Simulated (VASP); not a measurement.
# K (P-1) in VASP: notebook

Runs on K. Level: r2SCAN. Tasks: single point.

Program: VASP 6.6.1. These are calculated values, not measurements. Logs are shortened: lines on timing, memory, paths and dates and some standing lists are left out, and cuts for length are marked.

**1. The cell of the first run**

The typed cell holds 2 atoms: a = 4.414 Å, b = 4.419 Å, c = 8.576 Å, α = 104.77°, β = 104.49°, γ = 90.02°.

**2. Single point, r2SCAN**

POSCAR reads:

```
K
1.0
    4.4144247520      0.0000000000      0.0000000000
   -0.0015065291      4.4190526552      0.0000000000
   -2.1457294154     -2.1873041691      8.0101231435
K
2
Direct
    0.3688105000      0.6209596000      0.7506401400
    0.6311895000      0.3790404000      0.2493598600
```

INCAR.step1 reads:

```
ALGO = Normal
EDIFF = 1E-4
ENCUT = 520
GGA = PE
ISMEAR = 0
LASPH = T
LCHARG = F
LREAL = F
LWAVE = T
NBANDS = 16
NELM = 60
PREC = Accurate
SIGMA = 0.1
```

INCAR.step2 reads:

```
ALGO = Normal
EDIFF = 1E-7
ENCUT = 520
ISIF = 2
ISMEAR = 0
ISTART = 1
LASPH = T
LCHARG = F
LMIXTAU = T
LREAL = F
LWAVE = F
METAGGA = R2SCAN
NBANDS = 16
NELM = 60
PREC = Accurate
SIGMA = 0.1
```

KPOINTS reads:

```
k-points
0
Gamma
  6 6 4
```

Potentials or basis: VASP PAW PBE potentials, release 64 (K_sv).

Started as:

```console
cat potpaw_PBE.64/K_sv/POTCAR > POTCAR
cp INCAR.step1 INCAR
mpirun -np 1 vasp_std > vasp.out
cp INCAR.step2 INCAR
mpirun -np 1 vasp_std > vasp.out
```

OUTCAR:

```text
EDIFF = 1E-7
   ENCUT = 520
   ISIF = 2
   ISMEAR = 0
   ISTART = 1
   LASPH = T
   LREAL = F
   METAGGA = R2SCAN
   NELM = 60
   PREC = Accurate

 ion  position               nearest neighbor table
   1  0.369  0.621  0.751-
   2  0.631  0.379  0.249-

  LATTYP: Found a triclinic cell.
 ALAT       =    10.5923635311
 B/A-ratio  =     0.4167554049
 C/A-ratio  =     0.4171923385
 COS(alpha) =     0.0003409167
 COS(beta)  =     0.2109052743
 COS(gamma) =     0.6194708742

  Lattice vectors:

 A1 = (   6.5616606965,  -2.2317484861,  -8.0101231435)
 A2 = (   4.4144247520,   0.0000000000,   0.0000000000)
 A3 = (   0.0015065291,  -4.4190526552,   0.0000000000)

Analysis of symmetry for initial positions (statically):
=====================================================================
 Subroutine PRICEL returns:
 Original cell was already a primitive cell.

 Routine SETGRP: Setting up the symmetry group for a
 triclinic supercell.

 Subroutine GETGRP returns: Found  2 space group operations
 (whereof  2 operations were pure point group operations)
 out of a pool of  2 trial point group operations.

The static configuration has the point symmetry S_2 .

Analysis of symmetry for dynamics (positions and initial velocities):
=====================================================================
 Subroutine PRICEL returns:
 Original cell was already a primitive cell.

 Routine SETGRP: Setting up the symmetry group for a
 triclinic supercell.

 Subroutine GETGRP returns: Found  2 space group operations
 (whereof  2 operations were pure point group operations)
 out of a pool of  2 trial point group operations.

The dynamic configuration has the point symmetry S_2 .

 Subroutine INISYM returns: Found  2 space group operations
 (whereof  2 operations are pure point group operations),
 and found     1 'primitive' translations

----------------------------------------------------------------------------------------

                                     Primitive cell

  volume of cell :     156.2581

  direct lattice vectors                    reciprocal lattice vectors
     4.414424752  0.000000000  0.000000000     0.226530082  0.000077228  0.060703334
    -0.001506529  4.419052655  0.000000000     0.000000000  0.226292846  0.061793218
    -2.145729415 -2.187304169  8.010123143     0.000000000  0.000000000  0.124842026

  length of vectors
     4.414424752  4.419052912  8.576160389     0.234522448  0.234578033  0.124842026

  position of ions in fractional coordinates (direct lattice)
     0.368810500  0.620959600  0.750640140
     0.631189500  0.379040400  0.249359860

  ion indices of the primitive-cell ions
   primitive index   ion index
                 1           1
                 2           2

----------------------------------------------------------------------------------------

 KPOINTS: k-points

Automatic generation of k-mesh.
 Grid dimensions read from file:
 generate k-points for:    6    6    4

 Generating k-lattice:

  Cartesian coordinates                     Fractional coordinates (reciprocal lattice)
     0.037755014  0.000012871  0.010117222     0.166666667  0.000000000  0.000000000
     0.000000000  0.037715474  0.010298870     0.000000000  0.166666667  0.000000000
     0.000000000  0.000000000  0.031210506     0.000000000  0.000000000  0.250000000

  Length of vectors
     0.039087075  0.039096339  0.031210506

  Shift w.r.t. Gamma in fractional coordinates (k-lattice)
     0.000000000  0.000000000  0.000000000

 Subroutine IBZKPT returns following result:
 ===========================================

 Found     76 irreducible k-points:

 Following reciprocal coordinates:
            Coordinates               Weight
  0.000000  0.000000  0.000000      1.000000
  0.166667  0.000000  0.000000      2.000000
  0.333333  0.000000  0.000000      2.000000
  0.500000  0.000000  0.000000      1.000000
  0.000000  0.166667 -0.000000      2.000000
  0.166667  0.166667  0.000000      2.000000
[... 16 lines left out ...]
  0.333333  0.000000  0.250000      2.000000
  0.500000  0.000000  0.250000      2.000000
 [... further k-points ...]
   k-points           NKPTS =     76   k-points in BZ     NKDIM =     76   number of bands    NBANDS=     16
   number of dos      NEDOS =    301   number of ions     NIONS =      2
   total plane-waves  NPLWV =  82944
   dimension x,y,z NGX =    36 NGY =   36 NGZ =   64
   dimension x,y,z NGXF=    72 NGYF=   72 NGZF=  128
   ions per type =               2
   NGX,Y,Z   is equivalent  to a cutoff of  13.56, 13.54, 12.41 a.u.
   NGXF,Y,Z  is equivalent  to a cutoff of  27.11, 27.09, 24.81 a.u.
 SYSTEM =  unknown system
   PREC   = accura    normal or accurate (medium, high low for compatibility)
   ISTART =      1    job   : 0-new  1-cont  2-samecut
   ICHARG =      0    charge: 1-file 2-atom 10-const
   ISPIN  =      1    spin polarized calculation?
   LNONCOLLINEAR =      F non collinear calculations
   LSORBIT =      F    spin-orbit coupling
   LASPH  =      T    aspherical Exc in radial PAW
   ENCUT  =  520.0 eV  38.22 Ry    6.18 a.u.   8.21  8.22 15.95*2*pi/ulx,y,z
   NELM   =     60;   NELMIN=  2; NELMDL=  0     # of ELM steps
   EDIFF  = 0.1E-06   stopping-criterion for ELM
   LREAL  =      F    real-space projection
   EDIFFG = 0.1E-05   stopping-criterion for IOM
   NSW    =      0    number of steps for IOM
   IBRION =     -1    ionic relax: 0-MD 1-quasi-New 2-CG
   NFREE  =      0    steps in history (QN), initial steepest desc. (CG)
   ISIF   =      2    stress and relaxation
   ISYM   =      2    0-nonsym 1-usesym 2-fastsym
   POTIM  = 0.5000    time-step for ionic-motion
   TEBEG  =    0.0;   TEEND  =   0.0 temperature during run
   PSTRESS=    0.0 pullay stress
   NELECT =      18.0000    total number of electrons
   NUPDOWN=      -1.0000    fix difference up-down
   EMIN   =  10.00;   EMAX   =-10.00  energy-range for DOS
   EFERMI =   0.00;   METHOD = LEGACY
   ISMEAR =     0;   SIGMA  =   0.10  broadening in eV -4-tet -1-fermi 0-gaus
   EFERMI_NEDOS =   21; number of points for ismear=-14 and -15
   IALGO  =     38    algorithm
   IMIX   =      4    mixing-type and parameters
     AMIX     =   0.40;   BMIX     =  1.00
     AMIX_MAG =   1.60;   BMIX_MAG =  1.00
  volume/ion in A,a.u.               =      78.13       527.24
  Fermi-wavevector in a.u.,A,eV,Ry     =   0.796559  1.505279  8.632990  0.634507
  Thomas-Fermi vector in A             =   1.903106
   LORBIT       =      0    0 simple, 1 ext, 2 COOP (PROOUT), +10 PAW based schemes
   METAGGA = R2SCAN    functional components
   LHFCALC =     F    Hartree Fock is set to
   AEXX    =    0.0000 exact exchange contribution
   IVDW    =     0    specifies the selected vdW correction
   LEPSILON=     F    determine dielectric tensor
   LRPA    =     F    only Hartree local field effects (RPA)
 non-spin polarized calculation
 Gauss-broadening in eV      SIGMA  =   0.10
  energy-cutoff  :      520.00
  volume of cell :      156.26
 maximum number of plane-waves:      4225
 NGX is ok and might be reduce to    36
   NGX = 17   NGY = 17   NGZ = 31

 number of electron      18.0000000 magnetization

 Free energy of the ion-electron system (eV)
  ---------------------------------------------------
  ext. energy  EPLUGINS =         0.00000000
  ---------------------------------------------------
  free energy    TOTEN  =       -11.88735087 eV

  energy without entropy =      -11.88064295  energy(sigma->0) =      -11.88399691

 E-fermi :  -0.1261     XC(G=0):  -5.7503

 val. band max:       -0.2055377244   @ k =   0.3333   0.3333   0.0000
 cond. band min:      -0.0906882393   @ k =   0.1667   0.1667   0.0000
 fundamental gap:      0.1148494852
 Fermi energy:        -0.1261145745

 k-point     1 :       0.0000    0.0000    0.0000
  band No.  band energies     occupation
      1     -33.9879      2.00000
      2     -33.9841      2.00000
      3     -16.7255      2.00000
      4     -16.6605      2.00000
      5     -16.6601      2.00000
      6     -16.6570      2.00000
[... 8 lines left out ...]
     15       5.1235      0.00000
     16       5.1436      0.00000

 k-point     2 :       0.1667    0.0000    0.0000
  band No.  band energies     occupation
      1     -33.9870      2.00000
      2     -33.9836      2.00000
      3     -16.7205      2.00000
      4     -16.6774      2.00000
      5     -16.6727      2.00000
      6     -16.6597      2.00000
[... 8 lines left out ...]
     15       4.5082      0.00000
     16       5.0718      0.00000

 k-point     3 :       0.3333    0.0000    0.0000
  band No.  band energies     occupation
      1     -33.9851      2.00000
      2     -33.9826      2.00000
      3     -16.7154      2.00000
      4     -16.7102      2.00000
      5     -16.6977      2.00000
      6     -16.6605      2.00000
[... 8 lines left out ...]
     15       4.2722      0.00000
     16       4.9825      0.00000

 k-point     4 :       0.5000    0.0000    0.0000
  band No.  band energies     occupation
      1     -33.9840      2.00000
      2     -33.9821      2.00000
      3     -16.7279      2.00000
      4     -16.7240      2.00000
      5     -16.6957      2.00000
      6     -16.6645      2.00000
[... 8 lines left out ...]
     15       4.2398      0.00000
     16       4.8379      0.00000
[... 324 lines left out ...]
 k-point    22 :       0.1667    0.0000    0.2500
  band No.  band energies     occupation
      1     -33.9862      2.00000
      2     -33.9844      2.00000
      3     -16.7056      2.00000
      4     -16.6821      2.00000
      5     -16.6719      2.00000
      6     -16.6670      2.00000
[... 8 lines left out ...]
     15       4.1300      0.00000
     16       4.8944      0.00000

 k-point    23 :       0.3333    0.0000    0.2500
  band No.  band energies     occupation
      1     -33.9844      2.00000
      2     -33.9832      2.00000
      3     -16.7152      2.00000
      4     -16.7066      2.00000
      5     -16.6906      2.00000
      6     -16.6715      2.00000
[... 8 lines left out ...]
     15       3.8417      0.00000
     16       4.9726      0.00000

 k-point    24 :       0.5000    0.0000    0.2500
  band No.  band energies     occupation
      1     -33.9840      2.00000
      2     -33.9821      2.00000
      3     -16.7299      2.00000
      4     -16.7222      2.00000
      5     -16.6962      2.00000
      6     -16.6638      2.00000
[... 8 lines left out ...]
     15       4.0052      0.00000
     16       4.8165      0.00000

 [... further k-points ...]

------------------------ aborting loop because EDIFF is reached ----------------------------------------

  FORCE on cell =-STRESS in cart. coord.  units (eV):
  Direction    XX          YY          ZZ          XY          YZ          ZX
  --------------------------------------------------------------------------------------
  -------------------------------------------------------------------------------------
  Total       -0.0658265     -0.0637925      0.1475327     -0.0142886      0.0434754      0.0830383
  in kB       -0.6749459     -0.6540900      1.5127125     -0.1465069      0.4457705      0.8514255
  external PRESSURE =       0.0612255 kB  Pullay stress =       0.0000000 kB

 VOLUME and BASIS-vectors are now :
 -----------------------------------------------------------------------------
  energy-cutoff  :      520.00
  volume of cell :      156.26
      direct lattice vectors                 reciprocal lattice vectors
     4.414424752  0.000000000  0.000000000     0.226530082  0.000077228  0.060703334
    -0.001506529  4.419052655  0.000000000     0.000000000  0.226292846  0.061793218
    -2.145729415 -2.187304169  8.010123143     0.000000000  0.000000000  0.124842026

 POSITION                                       TOTAL-FORCE (eV/Angst)
 -----------------------------------------------------------------------------------
      0.01648      1.10217      6.01272        -0.002444      0.001159     -0.004743
      2.25071      1.12957      1.99740         0.002444     -0.001159      0.004743
 -----------------------------------------------------------------------------------
    total drift:                               -0.000000     -0.000000      0.000000

  FREE ENERGIE OF THE ION-ELECTRON SYSTEM (eV)
  ---------------------------------------------------
  free  energy   TOTEN  =       -11.8873508666 eV

  energy  without entropy=      -11.8806429547  energy(sigma->0) =      -11.88399691
```

Wall time 14 min (1 thread of Intel Xeon 8259CL, shared host); peak memory 0.4 GiB.

What came out:

| Property | Result |
| --- | --- |
| Free energy | -11.8874 eV |
| Pressure | 0.0 GPa |
| Largest force | 0.005 eV/Å |
| Band gap on the k mesh | zero (bands 9 and 10 overlap by 2.89 eV) |

Forces in eV/Å, atoms in the order of the input:
```
K   -0.002  0.001 -0.005
K    0.002 -0.001  0.005
```

Stress tensor (GPa, compression positive):
```
-0.07 -0.01  0.09
-0.01 -0.07  0.04
 0.09  0.04  0.15
```

Levels at points of the mesh, in eV from the Fermi level:
```
           k point  band 6  band 7  band 8  band 9  band 10  band 11  band 12  band 13
(0.00, 0.00, 0.00)  -16.53  -16.53  -16.53   -2.27     0.29     0.35     3.44     3.45
(0.50, 0.00, 0.00)  -16.54  -16.53  -16.52    0.04     0.05     1.06     1.26     2.74
(0.00, 0.50, 0.00)  -16.54  -16.53  -16.52    0.04     0.05     1.03     1.25     2.75
(0.50, 0.50, 0.00)  -16.59  -16.55  -16.54    1.33     1.33     2.17     2.18     2.65
(0.00, 0.00, 0.50)  -16.54  -16.53  -16.53   -1.57    -1.56     2.58     2.59     3.59
(0.50, 0.00, 0.50)  -16.54  -16.53  -16.52    0.06     0.06     1.01     1.22     2.77
(0.00, 0.50, 0.50)  -16.54  -16.53  -16.52    0.05     0.05     1.03     1.23     2.76
(0.50, 0.50, 0.50)  -16.59  -16.55  -16.54    1.32     1.34     2.16     2.18     2.66
```

Caveat: the PAW data sets were made with another functional, which shifts forces and pressure a little.

**3. Single point, r2SCAN**

POSCAR is that of step 2.

INCAR.step1 reads:

```
SYSTEM = K
PREC = Accurate
ENCUT = 520
ISMEAR = 0
SIGMA = 0.1
LREAL = .FALSE.
LASPH = .TRUE.
NELM = 80
NBANDS = 16
GGA = PE
ALGO = Normal
EDIFF = 1E-4
LWAVE = .TRUE.
LCHARG = .FALSE.
```

INCAR.step2 reads:

```
SYSTEM = K
PREC = Accurate
ENCUT = 520
EDIFF = 1E-7
ISMEAR = 0
SIGMA = 0.1
LREAL = .FALSE.
LASPH = .TRUE.
NELM = 80
ALGO = Normal
ISIF = 2
LWAVE = .FALSE.
LCHARG = .FALSE.
METAGGA = R2SCAN
LMIXTAU = .TRUE.
NBANDS = 16
ISTART = 1
```

KPOINTS reads:

```
Automatic mesh
0
G
  8 8 4
  0 0 0
```

Potentials or basis: VASP PAW PBE potentials, release 64 (K_sv).

Started as:

```console
cat potpaw_PBE.64/K_sv/POTCAR > POTCAR
cp INCAR.step1 INCAR
mpirun -np 1 vasp_std > vasp.out
cp INCAR.step2 INCAR
mpirun -np 1 vasp_std > vasp.out
```

Wall time 15 min (1 thread of Intel Xeon 8259CL, shared host); peak memory 0.48 GiB.

It converged, with:

```
Free energy            : -11.8921 eV
Pressure               : 0.0 GPa
Largest force          : 0.005 eV/Å
Band gap on the k mesh : zero (bands 9 and 10 overlap by 2.89 eV)
```

Forces on the atoms (eV/Å):
```
K   -0.003  0.002 -0.004
K    0.003 -0.002  0.004
```

Levels at points of the mesh, in eV from the Fermi level:
```tsv
k point	band 6	band 7	band 8	band 9	band 10	band 11	band 12	band 13
(0.00, 0.00, 0.00)	-16.55	-16.55	-16.55	-2.29	0.26	0.32	3.42	3.43
(0.50, 0.00, 0.00)	-16.56	-16.55	-16.55	0.02	0.02	1.03	1.24	2.72
(0.00, 0.50, 0.00)	-16.56	-16.55	-16.55	0.02	0.02	1.01	1.23	2.72
(0.50, 0.50, 0.00)	-16.61	-16.57	-16.57	1.30	1.31	2.14	2.15	2.62
(0.00, 0.00, 0.50)	-16.56	-16.55	-16.55	-1.59	-1.59	2.55	2.57	3.57
(0.50, 0.00, 0.50)	-16.56	-16.55	-16.55	0.03	0.04	0.99	1.20	2.74
(0.00, 0.50, 0.50)	-16.56	-16.55	-16.55	0.02	0.03	1.01	1.20	2.74
(0.50, 0.50, 0.50)	-16.61	-16.57	-16.57	1.29	1.32	2.14	2.16	2.64
```

Caveat: the PAW data sets were made with another functional, which shifts forces and pressure a little.

The gap in the log of VASP goes by the Fermi energy; the results here count the filled bands.